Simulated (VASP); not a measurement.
Input of a VASP 6.6.1 run:

The input INCAR:

```
SYSTEM = Mg
ALGO = Normal
EDIFF = 1E-8
ENCUT = 600
GGA = PE
GGA_COMPAT = .False.
IBRION = 8
ISIF = 2
ISMEAR = -1
LASPH = .True.
LCHARG = .False.
LREAL = .False.
LWAVE = .False.
NELM = 120
NSW = 1
PREC = Accurate
SIGMA = 0.1
```

KPOINTS

```
k-points
0
Gamma
  12 12 8
  0 0 0
```

POSCAR

```
Mg
1.0
    3.2100000000      0.0000000000      0.0000000000
   -1.6050000000      2.7799420000      0.0000000000
    0.0000000000      0.0000000000      5.2100000000
Mg
2
Direct
    0.3333333333      0.6666666667      0.2500000000
    0.6666666667      0.3333333333      0.7500000000
```

Potentials or basis: VASP PAW PBE potentials, release 64 (Mg).

Launch:

```sh
$ cat potpaw_PBE.64/Mg/POTCAR > POTCAR
$ mpirun -np 1 vasp_std > vasp.out
```

Question: What does it give for the highest phonon frequency at Γ?

Answer: 243 cm⁻¹.

Phonon frequencies in cm⁻¹ (negative: imaginary):
| q point | frequencies |
| --- | --- |
| (0.000, 0.000, 0.000) | 0 0 0 123 123 243 |

The PBE phonon run behind this took 3.2 min (wall time) on one MPI rank of Intel Xeon (Emerald Rapids). The host was shared, so the time is rough.
